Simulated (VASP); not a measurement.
# AlB17N17 (a cell with a defect) in VASP: single point with PBE

Aim: the single point of AlB17N17 (a cell with a defect) with PBE.

All numbers are computed with VASP 6.6.1; they aren't measurements. Logs are shortened: lines on timing, memory, paths and dates and some standing lists are left out, and cuts for length are marked.

## 1. The cell of the first run

The cell holds a defect, 35 atoms: a = 7.465 Å, b = 7.465 Å, c = 6.495 Å, α = 90.00°, β = 90.00°, γ = 120.00°.

## 2. Single point, PBE, collinear spin

File INCAR:

```
SYSTEM = AlB17N17
ALGO = Normal ; EDIFF = 1E-6
ENCUT = 520 ; GGA = PE
GGA_COMPAT = .FALSE. ; ISIF = 2
ISMEAR = -1 ; ISPIN = 2
LASPH = .TRUE. ; LCHARG = .FALSE.
LORBIT = 11 ; LREAL = Auto
LWAVE = .FALSE. ; MAGMOM = 0 0.05 0 0 0 0 0 0.01 0 0 0 0 0.01 0 0.01 0 0.05 0.03 0 0.02 0 0.03 0 0.01 0 0 0.02 0 0 0 0.07 0.01 0.03 0 0.02
NBANDS = 96 ; NELM = 200
NUPDOWN = 1.0 ; PREC = Accurate
SIGMA = 0.01
```

File KPOINTS:

```
k-points
0
G
  1 1 1
  0 0 0
```

File POSCAR:

```
AlB17N17
1.0
    7.4650312800      0.0000000000      0.0000000000
   -3.7325156400      6.4649067300      0.0000000000
    0.0000000000      0.0000000000      6.4954828800
B N Al
17 17 1
Direct
    0.1152668203      0.2179616905      0.2419698472
    0.2141522878      0.1212119575      0.7083995270
    0.1148336114      0.5511683538      0.2486718893
    0.2071007694      0.4578434189      0.7471241307
    0.1155611178      0.8839736192      0.2382080022
    0.2122522354      0.7890738742      0.7672482696
    0.4482796587      0.2159234554      0.2723669714
    0.5828423622      0.1401294772      0.7687724057
    0.4478406164      0.5516757084      0.2716734125
    0.4483731363      0.8846747894      0.2489508524
    0.5429930352      0.7932491858      0.7464384234
    0.7817677728      0.2177796307      0.2658242708
    0.8857876944      0.1149213795      0.6910339205
    0.7835957069      0.5512382698      0.2726336183
    0.8602560727      0.4197826996      0.7671823777
    0.7815803042      0.8842737009      0.2422635898
    0.8798072788      0.7862227890      0.7080740701
    0.1076077671      0.2337145860      0.7211151329
    0.2280574830      0.1079350452      0.2403450257
    0.0878236119      0.5616860616      0.7780460812
    0.2272254129      0.4399678323      0.2501703153
    0.1033665248      0.8976568793      0.7242092831
    0.2261127667      0.7734314212      0.2443716702
    0.5590750213      0.1061138279      0.2650775980
    0.4240852061      0.5763408748      0.7381771438
    0.5592852842      0.4401554607      0.3240171730
    0.4395994783      0.9128840131      0.7780720992
    0.5595655109      0.7722938951      0.2503247303
    0.7795818927      0.2216618213      0.6498536103
    0.8928536033      0.1066768677      0.2387440670
    0.6540969926      0.3442521436      0.8827551555
    0.8933732577      0.4404547689      0.2644851864
    0.7670085206      0.8926110215      0.7196494989
    0.8916202958      0.7714897072      0.2407896424
    0.5586234697      0.4380647886      0.6769855423
```

Potentials or basis: VASP PAW PBE potentials, release 64 (B, N, Al).

Run with:

```
cat potpaw_PBE.64/B/POTCAR potpaw_PBE.64/N/POTCAR potpaw_PBE.64/Al/POTCAR > POTCAR
mpirun -np 1 vasp_gam > vasp.out
```

OUTCAR:

```text
SYSTEM = AlB17N17
   EDIFF = 1E-6
   ENCUT = 520
   GGA = PE
   ISIF = 2
   ISMEAR = -1
   ISPIN = 2
   LASPH = .TRUE.
   LORBIT = 11
   LREAL = Auto
   NELM = 200
   NUPDOWN = 1.0
   PREC = Accurate

 ion  position               nearest neighbor table
   1  0.115  0.218  0.242-  21 1.44  30 1.44  19 1.44
   2  0.214  0.121  0.708-  18 1.42  22 1.45  35 2.48
   3  0.115  0.551  0.249-  32 1.44  23 1.44  21 1.45
   4  0.207  0.458  0.747-  25 1.41  20 1.46  18 1.46  35 2.74
   5  0.116  0.884  0.238-  23 1.43  34 1.45  19 1.45
   6  0.212  0.789  0.767-  22 1.43  27 1.47  20 1.47
   7  0.448  0.216  0.272-  24 1.43  19 1.44  26 1.49
   8  0.583  0.140  0.769-  27 1.49  29 1.49  31 1.53  15 2.08  35 2.40
   9  0.448  0.552  0.272-  28 1.43  21 1.43  26 1.48
  10  0.448  0.885  0.249-  24 1.44  23 1.44  28 1.45
  11  0.543  0.793  0.746-  25 1.41  27 1.46  33 1.46  35 2.75
  12  0.782  0.218  0.266-  32 1.44  24 1.44  30 1.45
  13  0.886  0.115  0.691-  29 1.40  18 1.45  33 1.45
  14  0.784  0.551  0.273-  32 1.43  34 1.44  26 1.49
  15  0.860  0.420  0.767-  20 1.49  29 1.50  31 1.54   8 2.08  35 2.40
  16  0.782  0.884  0.242-  28 1.44  30 1.44  34 1.44
  17  0.880  0.786  0.708-  33 1.42  22 1.45  35 2.51
  18  0.108  0.234  0.721-   2 1.42  13 1.45   4 1.46
  19  0.228  0.108  0.240-   7 1.44   1 1.44   5 1.45
  20  0.088  0.562  0.778-   4 1.46   6 1.47  15 1.49
  21  0.227  0.440  0.250-   9 1.43   1 1.44   3 1.45
  22  0.103  0.898  0.724-   6 1.43   2 1.45  17 1.45
  23  0.226  0.773  0.244-   5 1.43   3 1.44  10 1.44
  24  0.559  0.106  0.265-   7 1.43  10 1.44  12 1.44
  25  0.424  0.576  0.738-  11 1.41   4 1.41  35 1.81
  26  0.559  0.440  0.324-   9 1.48   7 1.49  14 1.49  35 2.29
  27  0.440  0.913  0.778-  11 1.46   6 1.47   8 1.49
  28  0.560  0.772  0.250-   9 1.43  16 1.44  10 1.45
  29  0.780  0.222  0.650-  13 1.40   8 1.49  15 1.50
  30  0.893  0.107  0.239-  16 1.44   1 1.44  12 1.45
  31  0.654  0.344  0.883-   8 1.53  15 1.54  35 1.81
  32  0.893  0.440  0.264-  14 1.43   3 1.44  12 1.44
  33  0.767  0.893  0.720-  17 1.42  13 1.45  11 1.46
  34  0.892  0.771  0.241-  14 1.44  16 1.44   5 1.45
  35  0.559  0.438  0.677-  25 1.81  31 1.81  26 2.29   8 2.40  15 2.40   2 2.48  17 2.51   4 2.74
                            11 2.75

  LATTYP: Found a hexagonal cell.
 ALAT       =     7.4650312800
 C/A-ratio  =     0.8701213212

  Lattice vectors:

 A1 = (   7.4650312800,   0.0000000000,   0.0000000000)
 A2 = (  -3.7325156400,   6.4649067300,   0.0000000000)
 A3 = (   0.0000000000,   0.0000000000,   6.4954828800)

Analysis of symmetry for initial positions (statically):
=====================================================================
 Subroutine PRICEL returns:
 Original cell was already a primitive cell.

 Routine SETGRP: Setting up the symmetry group for a
 hexagonal supercell.

 Subroutine GETGRP returns: Found  1 space group operations
 (whereof  1 operations were pure point group operations)
 out of a pool of 24 trial point group operations.

The static configuration has the point symmetry C_1 .

Analysis of symmetry for dynamics (positions and initial velocities):
=====================================================================
 Subroutine PRICEL returns:
 Original cell was already a primitive cell.

 Routine SETGRP: Setting up the symmetry group for a
 hexagonal supercell.

 Subroutine GETGRP returns: Found  1 space group operations
 (whereof  1 operations were pure point group operations)
 out of a pool of 24 trial point group operations.

The dynamic configuration has the point symmetry C_1 .

Analysis of structural, dynamic, and magnetic symmetry:
=====================================================================
 Subroutine PRICEL returns:
 Original cell was already a primitive cell.

 Routine SETGRP: Setting up the symmetry group for a
 hexagonal supercell.

 Subroutine GETGRP returns: Found  1 space group operations
 (whereof  1 operations were pure point group operations)
 out of a pool of 24 trial point group operations.

The overall configuration has the point symmetry C_1 .

 Subroutine INISYM returns: Found  1 space group operations
 (whereof  1 operations are pure point group operations),
 and found     1 'primitive' translations

----------------------------------------------------------------------------------------

                                     Primitive cell

  volume of cell :     313.4768
[... 120 lines left out ...]
   NGXF,Y,Z  is equivalent  to a cutoff of  24.94, 24.94, 24.57 a.u.
 SYSTEM =  AlB17N17
   PREC   = accura    normal or accurate (medium, high low for compatibility)
   ISTART =      0    job   : 0-new  1-cont  2-samecut
   ICHARG =      2    charge: 1-file 2-atom 10-const
   ISPIN  =      2    spin polarized calculation?
   LNONCOLLINEAR =      F non collinear calculations
   LSORBIT =      F    spin-orbit coupling
   LASPH  =      T    aspherical Exc in radial PAW
   ENCUT  =  520.0 eV  38.22 Ry    6.18 a.u.  13.88 13.88 12.08*2*pi/ulx,y,z
   NELM   =    200;   NELMIN=  2; NELMDL= -5     # of ELM steps
   EDIFF  = 0.1E-05   stopping-criterion for ELM
   LREAL  =      T    real-space projection
   EDIFFG = 0.1E-04   stopping-criterion for IOM
   NSW    =      0    number of steps for IOM
   IBRION =     -1    ionic relax: 0-MD 1-quasi-New 2-CG
   NFREE  =      0    steps in history (QN), initial steepest desc. (CG)
   ISIF   =      2    stress and relaxation
   ISYM   =      2    0-nonsym 1-usesym 2-fastsym
   POTIM  = 0.5000    time-step for ionic-motion
   TEBEG  =    0.0;   TEEND  =   0.0 temperature during run
   PSTRESS=    0.0 pullay stress
   NELECT =     139.0000    total number of electrons
   NUPDOWN=       1.0000    fix difference up-down
   EMIN   =  10.00;   EMAX   =-10.00  energy-range for DOS
   EFERMI =   0.00;   METHOD = LEGACY
   ISMEAR =    -1;   SIGMA  =   0.01  broadening in eV -4-tet -1-fermi 0-gaus
   EFERMI_NEDOS =   21; number of points for ismear=-14 and -15
   IALGO  =     38    algorithm
   IMIX   =      4    mixing-type and parameters
     AMIX     =   0.40;   BMIX     =  1.00
     AMIX_MAG =   1.60;   BMIX_MAG =  1.00
  volume/ion in A,a.u.               =       8.96        60.44
  Fermi-wavevector in a.u.,A,eV,Ry     =   1.248374  2.359084 21.203825  1.558437
  Thomas-Fermi vector in A             =   2.382463
   LORBIT       =     11    0 simple, 1 ext, 2 COOP (PROOUT), +10 PAW based schemes
   GGA     = PE    functional components
   LHFCALC =     F    Hartree Fock is set to
   AEXX    =    0.0000 exact exchange contribution
   IVDW    =     0    specifies the selected vdW correction
   LEPSILON=     F    determine dielectric tensor
   LRPA    =     F    only Hartree local field effects (RPA)
 spin polarized calculation
  energy-cutoff  :      520.00
  volume of cell :      313.48
 maximum number of plane-waves:      4207
 NGX is ok and might be reduce to    54
   NGX = 27   NGY = 27   NGZ = 25

 number of electron     139.0000001 magnetization       0.9999968

 Free energy of the ion-electron system (eV)
  ---------------------------------------------------
  ext. energy  EPLUGINS =         0.00000000
  ---------------------------------------------------
  free energy    TOTEN  =      -291.10203195 eV

  energy without entropy =     -291.10203195  energy(sigma->0) =     -291.10203195

 E-fermi :   4.0164     XC(G=0): -10.2782

 val. band max:        3.7740112893   @ k =   0.0000   0.0000   0.0000
 cond. band min:       4.2674863146   @ k =   0.0000   0.0000   0.0000
 fundamental gap:      0.4934750253
 Fermi energy:         3.9923978411

 spin component 1

 k-point     1 :       0.0000    0.0000    0.0000
  band No.  band energies     occupation
      1     -15.2006      1.00000
      2     -14.6724      1.00000
      3     -13.6590      1.00000
      4     -13.3091      1.00000
      5     -13.2294      1.00000
      6     -13.1955      1.00000
[... 73 lines left out ...]
     80       9.2637      0.00000
     81       9.2895      0.00000
 Fermi energy:         4.0163904878

 spin component 2

 k-point     1 :       0.0000    0.0000    0.0000
  band No.  band energies     occupation
      1     -15.1894      1.00000
      2     -14.6348      1.00000
      3     -13.6139      1.00000
      4     -13.3056      1.00000
      5     -13.2106      1.00000
      6     -13.1830      1.00000
[... 73 lines left out ...]
     80       9.3279      0.00000
     81       9.3606      0.00000
 [bands above 81 left out]

------------------------ aborting loop because EDIFF is reached ----------------------------------------

  FORCE on cell =-STRESS in cart. coord.  units (eV):
  Direction    XX          YY          ZZ          XY          YZ          ZX
  --------------------------------------------------------------------------------------
  -------------------------------------------------------------------------------------
  Total       15.7016047      4.6729663     13.2754418     -9.2878378     -0.3122506      0.5958177
  in kB       80.2507838     23.8834957     67.8506838    -47.4700694     -1.5959103      3.0452196
  external PRESSURE =      57.3283211 kB  Pullay stress =       0.0000000 kB

 VOLUME and BASIS-vectors are now :
 -----------------------------------------------------------------------------
  energy-cutoff  :      520.00
  volume of cell :      313.48
      direct lattice vectors                 reciprocal lattice vectors
     7.465031280  0.000000000  0.000000000     0.133957912  0.077340636  0.000000000
    -3.732515640  6.464906730  0.000000000     0.000000000  0.154681273  0.000000000
     0.000000000  0.000000000  6.495482880     0.000000000  0.000000000  0.153953142

 POSITION                                       TOTAL-FORCE (eV/Angst)
 -----------------------------------------------------------------------------------
      0.04693      1.40910      1.57171        -0.002878     -0.001653     -0.002366
      1.14623      0.78362      4.60140         0.014058     -0.003594     -0.002215
     -1.20001      3.56325      1.61524        -0.000053     -0.002577     -0.003454
     -0.16289      2.95992      4.85293         0.005409     -0.008094      0.005092
     -2.43678      5.71481      1.54728        -0.002286      0.000552     -0.004273
     -1.36076      5.10129      4.98365        -0.006467     -0.007693      0.003247
[... 27 lines left out ...]
      3.77638      4.98761      1.56404        -0.000632      0.000292      0.001498
      2.53506      2.83205      4.39735        -0.000472      0.027987     -0.013132
 -----------------------------------------------------------------------------------
    total drift:                                0.003044     -0.004075      0.000978

  FREE ENERGIE OF THE ION-ELECTRON SYSTEM (eV)
  ---------------------------------------------------
  free  energy   TOTEN  =      -291.1020319516 eV

  energy  without entropy=     -291.1020319515  energy(sigma->0) =     -291.10203195

 total charge

# of ion       s       p       d       tot
------------------------------------------
    1        0.740   1.457   0.000   2.197
    2        0.743   1.243   0.000   1.986
    3        0.739   1.451   0.000   2.190
    4        0.742   1.443   0.000   2.185
    5        0.737   1.446   0.000   2.183
    6        0.721   1.385   0.000   2.106
[... 27 lines left out ...]
   34        1.221   2.817   0.000   4.038
   35        0.384   0.396   0.000   0.779
--------------------------------------------------
tot         33.715  71.496   0.000 105.211

 magnetization (x)

# of ion       s       p       d       tot
------------------------------------------
    1        0.000   0.003   0.000   0.003
    2        0.015   0.089   0.000   0.104
    3        0.000   0.004   0.000   0.004
    4        0.003   0.000   0.000   0.003
    5       -0.000  -0.000   0.000  -0.000
    6       -0.001  -0.002   0.000  -0.003
[... 27 lines left out ...]
   34       -0.000  -0.001   0.000  -0.001
   35        0.001   0.046   0.000   0.047
--------------------------------------------------
tot          0.041   0.528   0.000   0.570
```

It took 3.6 min on 1 thread of Intel Xeon 8481C, shared host; peak memory 0.48 GiB.

What came out:

| Property | Result |
| --- | --- |
| Free energy | -291.1020 eV |
| Pressure | 5.7 GPa |
| Largest force | 0.069 eV/Å |
| Net moment | 1.00 μB per cell |
| Site moments | B +0.00, +0.10, -0.00, +0.02 (each value once); N +0.03, -0.00, +0.00, +0.01, +0.08 (each value once); Al +0.05 μB |
| Valence electrons inside the program's atomic spheres | B 2.20, 1.99, 2.19, 2.18, 2.11, 2.14, 2.16, 2.17, 2.22, 1.97, 1.98 (each value once); N 4.02, 4.04, 3.97, 4.05, 4.01, 4.06, 4.03, 3.98, 4.00, 3.84 (each value once); Al 0.78 |

Forces in eV/Å, atoms in the order of the input:
```
B   -0.003 -0.002 -0.002
B    0.014 -0.004 -0.002
B    0.000 -0.003 -0.003
B    0.005 -0.008  0.005
B   -0.002  0.001 -0.004
B   -0.006 -0.008  0.003
B    0.004  0.003  0.001
B   -0.050 -0.045 -0.005
B    0.000  0.002  0.001
B    0.003  0.002 -0.002
B    0.014 -0.001  0.000
B   -0.003  0.000  0.007
B    0.002 -0.002 -0.004
B    0.001 -0.001  0.000
B    0.013  0.034  0.001
B   -0.001  0.002 -0.004
B   -0.001 -0.038 -0.002
N    0.008  0.008 -0.008
N    0.001  0.000  0.002
N   -0.011  0.008  0.006
N    0.000  0.001 -0.001
N    0.010  0.008  0.001
N    0.000 -0.001  0.000
N   -0.001 -0.003 -0.005
N    0.002 -0.007 -0.001
N   -0.003 -0.002  0.007
N    0.000  0.010  0.005
N    0.000  0.001  0.000
N    0.010 -0.005 -0.050
N    0.002 -0.001 -0.002
N   -0.005  0.023  0.065
N    0.001  0.001  0.002
N   -0.004  0.000  0.000
N   -0.001  0.000  0.001
Al   0.000  0.028 -0.013
```

Stress tensor (GPa, compression positive):
```
 8.03 -4.75  0.30
-4.75  2.39 -0.16
 0.30 -0.16  6.79
```

Caveat: the k points lie up to 0.97 Å⁻¹ apart, too coarse for converged energies, forces and pressures; the total moment is fixed, so each spin has its own Fermi level and the state may be an excited one.
